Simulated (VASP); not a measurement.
# Te3W2Se (an interface model) in VASP: single point with PBEsol+D4

Aim: the single point of Te3W2Se (an interface model) with PBEsol+D4.

Everything below comes from runs of VASP 6.6.1. Logs are shortened: lines on timing, memory, paths and dates and some standing lists are left out, and cuts for length are marked.

**1. The cell of the first run**

The cell holds layers of an interface, 6 atoms: a = 3.411 Å, b = 3.411 Å, c = 25.320 Å, α = 90.00°, β = 90.00°, γ = 120.00°.

**2. Single point, PBEsol+D4**

The input, INCAR:

```
ALGO     = Normal         # electronic algorithm
DIPOL    = 0.5 0.5 0.501
EDIFF    = 1E-6           # SCF threshold, eV
ENCUT    = 400            # plane-wave cutoff, eV
GGA      = PS             # functional
GGA_COMPAT= F            
IDIPOL   = 3            
ISIF     = 2              # what is computed and relaxed
ISMEAR   = 0              # smearing method
IVDW     = 13             # dispersion correction
LASPH    = T              # aspherical terms in the spheres
LCHARG   = F              # write CHGCAR
LDIPOL   = T            
LREAL    = F              # projectors in reciprocal space
LWAVE    = F              # write WAVECAR
NBANDS   = 35             # bands
NELM     = 120            # most SCF steps
NELMDL   = -8           
PREC     = Accurate       # precision mode
SIGMA    = 0.04           # smearing width, eV
```

The input, KPOINTS:

```
k-points
0
Gamma
  12 12 1
```

The input, POSCAR:

```
Te3W2Se
1.0
    3.4112732551      0.0000000000      0.0000000000
   -1.7056366275      2.9542492981      0.0000000000
    0.0000000000      0.0000000000     25.3200000000
Te W Se
3 2 1
Direct
    0.6666666667      0.3333333333      0.2843213262
    0.6666666667      0.3333333333      0.4298279264
    0.6666666667      0.3333333333      0.7150389695
    0.3333333333      0.6666666667      0.3570633344
    0.3333333333      0.6666666667      0.6419054995
    0.6666666667      0.3333333333      0.5785570039
```

Potentials or basis: VASP PAW PBE potentials, release 64 (Te, W_sv, Se).

On the command line:

```bash
> cat potpaw_PBE.64/Te/POTCAR potpaw_PBE.64/W_sv/POTCAR potpaw_PBE.64/Se/POTCAR > POTCAR
> mpirun -np 1 vasp_std > vasp.out
```

OUTCAR:

```text
EDIFF = 1E-6
   ENCUT = 400
   GGA = PS
   ISIF = 2
   ISMEAR = 0
   IVDW = 13
   LASPH = T
   LREAL = F
   NELM = 120
   NELMDL = -8
   PREC = Accurate

 ion  position               nearest neighbor table
   1  0.667  0.333  0.284-   4 2.70   4 2.70   4 2.70
   2  0.667  0.333  0.430-   4 2.70   4 2.70   4 2.70
   3  0.667  0.333  0.715-   5 2.70   5 2.70   5 2.70
   4  0.333  0.667  0.357-   1 2.70   1 2.70   1 2.70   2 2.70   2 2.70   2 2.70
   5  0.333  0.667  0.642-   6 2.54   6 2.54   6 2.54   3 2.70   3 2.70   3 2.70
   6  0.667  0.333  0.579-   5 2.54   5 2.54   5 2.54

  LATTYP: Found a hexagonal cell.
 ALAT       =     3.4112732551
 C/A-ratio  =     7.4224484838

  Lattice vectors:

 A1 = (   3.4112732551,   0.0000000000,   0.0000000000)
 A2 = (  -1.7056366275,   2.9542492981,   0.0000000000)
 A3 = (   0.0000000000,   0.0000000000,  25.3200000000)

Analysis of symmetry for initial positions (statically):
=====================================================================
 Subroutine PRICEL returns:
 Original cell was already a primitive cell.

 Routine SETGRP: Setting up the symmetry group for a
 hexagonal supercell.

 Subroutine GETGRP returns: Found  6 space group operations
 (whereof  6 operations were pure point group operations)
 out of a pool of 24 trial point group operations.

The static configuration has the point symmetry C_3v.

Analysis of symmetry for dynamics (positions and initial velocities):
=====================================================================
 Subroutine PRICEL returns:
 Original cell was already a primitive cell.

 Routine SETGRP: Setting up the symmetry group for a
 hexagonal supercell.

 Subroutine GETGRP returns: Found  6 space group operations
 (whereof  6 operations were pure point group operations)
 out of a pool of 24 trial point group operations.

The dynamic configuration has the point symmetry C_3v.

 Subroutine INISYM returns: Found  6 space group operations
 (whereof  6 operations are pure point group operations),
 and found     1 'primitive' translations

----------------------------------------------------------------------------------------

                                     Primitive cell

  volume of cell :     255.1687

  direct lattice vectors                    reciprocal lattice vectors
     3.411273255  0.000000000  0.000000000     0.293145675  0.169247734  0.000000000
    -1.705636627  2.954249298  0.000000000     0.000000000  0.338495468  0.000000000
     0.000000000  0.000000000 25.320000000     0.000000000  0.000000000  0.039494471

  length of vectors
     3.411273255  3.411273255 25.320000000     0.338495468  0.338495468  0.039494471

  position of ions in fractional coordinates (direct lattice)
     0.666666667  0.333333333  0.284321326
     0.666666667  0.333333333  0.429827926
     0.666666667  0.333333333  0.715038970
     0.333333333  0.666666667  0.357063334
     0.333333333  0.666666667  0.641905499
     0.666666667  0.333333333  0.578557004

  ion indices of the primitive-cell ions
   primitive index   ion index
                 1           1
                 2           2
                 3           3
                 4           4
                 5           5
                 6           6

----------------------------------------------------------------------------------------

 KPOINTS: k-points

Automatic generation of k-mesh.
 Grid dimensions read from file:
 generate k-points for:   12   12    1

 Generating k-lattice:

  Cartesian coordinates                     Fractional coordinates (reciprocal lattice)
     0.024428806  0.014103978  0.000000000     0.083333333  0.000000000  0.000000000
     0.000000000  0.028207956  0.000000000     0.000000000  0.083333333  0.000000000
     0.000000000  0.000000000  0.039494471     0.000000000  0.000000000  1.000000000

  Length of vectors
     0.028207956  0.028207956  0.039494471

  Shift w.r.t. Gamma in fractional coordinates (k-lattice)
     0.000000000  0.000000000  0.000000000

 Subroutine IBZKPT returns following result:
 ===========================================

 Found     19 irreducible k-points:

 Following reciprocal coordinates:
            Coordinates               Weight
  0.000000  0.000000  0.000000      1.000000
  0.083333 -0.000000  0.000000      6.000000
  0.166667 -0.000000  0.000000      6.000000
  0.250000 -0.000000  0.000000      6.000000
  0.333333 -0.000000  0.000000      6.000000
  0.416667  0.000000  0.000000      6.000000
[... 11 lines left out ...]
  0.333333  0.250000  0.000000     12.000000
  0.333333  0.333333  0.000000      2.000000
   k-points           NKPTS =     19   k-points in BZ     NKDIM =     19   number of bands    NBANDS=     35
   number of dos      NEDOS =    301   number of ions     NIONS =      6
   total plane-waves  NPLWV =  96768
   dimension x,y,z NGX =    24 NGY =   24 NGZ =  168
   dimension x,y,z NGXF=    48 NGYF=   48 NGZF=  336
   ions per type =               3   2   1
   NGX,Y,Z   is equivalent  to a cutoff of  11.70, 11.70, 11.03 a.u.
   NGXF,Y,Z  is equivalent  to a cutoff of  23.39, 23.39, 22.06 a.u.
 SYSTEM =  unknown system
   PREC   = accura    normal or accurate (medium, high low for compatibility)
   ISTART =      0    job   : 0-new  1-cont  2-samecut
   ICHARG =      2    charge: 1-file 2-atom 10-const
   ISPIN  =      1    spin polarized calculation?
   LNONCOLLINEAR =      F non collinear calculations
   LSORBIT =      F    spin-orbit coupling
   LASPH  =      T    aspherical Exc in radial PAW
   ENCUT  =  400.0 eV  29.40 Ry    5.42 a.u.   5.56  5.56 41.29*2*pi/ulx,y,z
   NELM   =    120;   NELMIN=  2; NELMDL= -8     # of ELM steps
   EDIFF  = 0.1E-05   stopping-criterion for ELM
   LREAL  =      F    real-space projection
   EDIFFG = 0.1E-04   stopping-criterion for IOM
   NSW    =      0    number of steps for IOM
   IBRION =     -1    ionic relax: 0-MD 1-quasi-New 2-CG
   NFREE  =      0    steps in history (QN), initial steepest desc. (CG)
   ISIF   =      2    stress and relaxation
   ISYM   =      2    0-nonsym 1-usesym 2-fastsym
   POTIM  = 0.5000    time-step for ionic-motion
   TEBEG  =    0.0;   TEEND  =   0.0 temperature during run
   PSTRESS=    0.0 pullay stress
   NELECT =      52.0000    total number of electrons
   NUPDOWN=      -1.0000    fix difference up-down
   EMIN   =  10.00;   EMAX   =-10.00  energy-range for DOS
   EFERMI =   0.00;   METHOD = LEGACY
   ISMEAR =     0;   SIGMA  =   0.04  broadening in eV -4-tet -1-fermi 0-gaus
   EFERMI_NEDOS =   21; number of points for ismear=-14 and -15
   IALGO  =     38    algorithm
   IMIX   =      4    mixing-type and parameters
     AMIX     =   0.40;   BMIX     =  1.00
     AMIX_MAG =   1.60;   BMIX_MAG =  1.00
  volume/ion in A,a.u.               =      42.53       286.99
  Fermi-wavevector in a.u.,A,eV,Ry     =   0.963386  1.820535 12.627728  0.928112
  Thomas-Fermi vector in A             =   2.092926
   LORBIT       =      0    0 simple, 1 ext, 2 COOP (PROOUT), +10 PAW based schemes
   GGA     = PS    functional components
   LHFCALC =     F    Hartree Fock is set to
   AEXX    =    0.0000 exact exchange contribution
   IVDW    =    13    specifies the selected vdW correction
   LEPSILON=     F    determine dielectric tensor
   LRPA    =     F    only Hartree local field effects (RPA)
 non-spin polarized calculation
 Gauss-broadening in eV      SIGMA  =   0.04
  energy-cutoff  :      400.00
  volume of cell :      255.17
 maximum number of plane-waves:      4703
 NGX is ok and might be reduce to    24
   NGX = 11   NGY = 11   NGZ = 83

 number of electron      52.0000001 magnetization

 dipolmoment           0.000000      0.000000     -0.029364 electrons x Angstroem

 Free energy of the ion-electron system (eV)
  ---------------------------------------------------
  ext. energy  EPLUGINS =         0.00000000
  ---------------------------------------------------
  free energy    TOTEN  =       -43.02325801 eV

  energy without entropy =      -43.02325801  energy(sigma->0) =      -43.02325801

 E-fermi :   2.6168     XC(G=0):  -6.4721

 val. band max:        2.2940168067   @ k =   0.3333   0.3333   0.0000
 cond. band min:       3.1173975385   @ k =   0.3333   0.3333   0.0000
 fundamental gap:      0.8233807318
 Fermi energy:         2.6168487337

 k-point     1 :       0.0000    0.0000    0.0000
  band No.  band energies     occupation
      1     -72.1021      2.00000
      2     -71.4348      2.00000
      3     -36.3444      2.00000
      4     -36.2508      2.00000
      5     -36.2508      2.00000
      6     -35.7375      2.00000
[... 27 lines left out ...]
     34       6.1529      0.00000
     35       6.1529      0.00000

 k-point     2 :       0.0833   -0.0000    0.0000
  band No.  band energies     occupation
      1     -72.1017      2.00000
      2     -71.4344      2.00000
      3     -36.3423      2.00000
      4     -36.2615      2.00000
      5     -36.2533      2.00000
      6     -35.7354      2.00000
[... 27 lines left out ...]
     34       5.9619      0.00000
     35       5.9851      0.00000

 k-point     3 :       0.1667   -0.0000    0.0000
  band No.  band energies     occupation
      1     -72.1006      2.00000
      2     -71.4333      2.00000
      3     -36.3365      2.00000
      4     -36.2907      2.00000
      5     -36.2602      2.00000
      6     -35.7296      2.00000
[... 27 lines left out ...]
     34       6.2113      0.00000
     35       6.3249      0.00000

 k-point     4 :       0.2500   -0.0000    0.0000
  band No.  band energies     occupation
      1     -72.0990      2.00000
      2     -71.4318      2.00000
      3     -36.3308      2.00000
      4     -36.3282      2.00000
      5     -36.2697      2.00000
      6     -35.7216      2.00000
[... 27 lines left out ...]
     34       6.3984      0.00000
     35       6.8388      0.00000

 k-point     5 :       0.3333   -0.0000    0.0000
  band No.  band energies     occupation
      1     -72.0975      2.00000
      2     -71.4302      2.00000
      3     -36.3697      2.00000
      4     -36.3208      2.00000
      5     -36.2791      2.00000
      6     -35.7136      2.00000
[... 448 lines left out ...]
 k-point    17 :       0.2500    0.2500    0.0000
  band No.  band energies     occupation
      1     -72.0960      2.00000
      2     -71.4287      2.00000
      3     -36.3797      2.00000
      4     -36.3180      2.00000
      5     -36.3129      2.00000
      6     -35.7083      2.00000
[... 27 lines left out ...]
     34       6.6295      0.00000
     35       6.9941      0.00000

 k-point    18 :       0.3333    0.2500    0.0000
  band No.  band energies     occupation
      1     -72.0955      2.00000
      2     -71.4282      2.00000
      3     -36.3818      2.00000
      4     -36.3337      2.00000
      5     -36.3100      2.00000
      6     -35.7102      2.00000
[... 27 lines left out ...]
     34       6.3062      0.00000
     35       6.7773      0.00000

 k-point    19 :       0.3333    0.3333    0.0000
  band No.  band energies     occupation
      1     -72.0953      2.00000
      2     -71.4280      2.00000
      3     -36.3701      2.00000
      4     -36.3520      2.00000
      5     -36.3090      2.00000
      6     -35.7017      2.00000
[... 27 lines left out ...]
     34       6.5740      0.00000
     35       6.7180      0.00000

------------------------ aborting loop because EDIFF is reached ----------------------------------------

 vacuum level on the upper side and lower side of the slab       (xc-potential included)        -0.867        -0.365

  DFT-D4 for vdW energy calculation

  Edisp (eV):   -1.57194

  FORCE on cell =-STRESS in cart. coord.  units (eV):
  Direction    XX          YY          ZZ          XY          YZ          ZX
  --------------------------------------------------------------------------------------
  -------------------------------------------------------------------------------------
  Total       0.01908     0.01908     0.26652     0.00000     0.00000    -0.00000
  in kB       0.11979     0.11979     1.67347     0.00000     0.00000    -0.00000
  external pressure =        0.64 kB  Pullay stress =        0.00 kB

 VOLUME and BASIS-vectors are now :
 -----------------------------------------------------------------------------
  energy-cutoff  :      400.00
  volume of cell :      255.17
      direct lattice vectors                 reciprocal lattice vectors
     3.411273255  0.000000000  0.000000000     0.293145675  0.169247734  0.000000000
    -1.705636627  2.954249298  0.000000000     0.000000000  0.338495468  0.000000000
     0.000000000  0.000000000 25.320000000     0.000000000  0.000000000  0.039494471

 POSITION                                       TOTAL-FORCE (eV/Angst)
 -----------------------------------------------------------------------------------
      1.70564      0.98475      7.19902        -0.000000     -0.000000     -0.038288
      1.70564      0.98475     10.88324         0.000000     -0.000000      0.034683
      1.70564      0.98475     18.10479         0.000000     -0.000000      0.040063
     -0.00000      1.96950      9.04084         0.000000     -0.000000     -0.001855
     -0.00000      1.96950     16.25305        -0.000000      0.000000      0.013755
      1.70564      0.98475     14.64906         0.000000      0.000000     -0.048357
 -----------------------------------------------------------------------------------
    total drift:                                0.000000     -0.000000     -0.000964

  FREE ENERGIE OF THE ION-ELECTRON SYSTEM (eV)
  ---------------------------------------------------
  free  energy   TOTEN  =       -44.5951983087 eV

  energy  without entropy=      -44.5951983087  energy(sigma->0) =      -44.59519831

 vacuum level on the upper side and lower side of the slab         5.885         6.403
```

Wall time 2.7 min (1 thread of Intel Xeon (Emerald Rapids), shared host); peak memory 0.36 GiB.

Results:

| Property | Result |
| --- | --- |
| Free energy | -44.5952 eV |
| Largest force | 0.048 eV/Å |
| Band gap on the k mesh | 0.82 eV |
| Dispersion energy per atom | -0.262 eV |

Forces in eV/Å, atoms in the order of the input:
```
Te   0.000  0.000 -0.038
Te   0.000  0.000  0.035
Te   0.000  0.000  0.040
W    0.000  0.000 -0.002
W    0.000  0.000  0.014
Se   0.000  0.000 -0.048
```

Caveat: the PAW data sets were made with another functional, which shifts forces and pressure a little; spin-orbit coupling is left out, which moves the levels of the heavy elements.
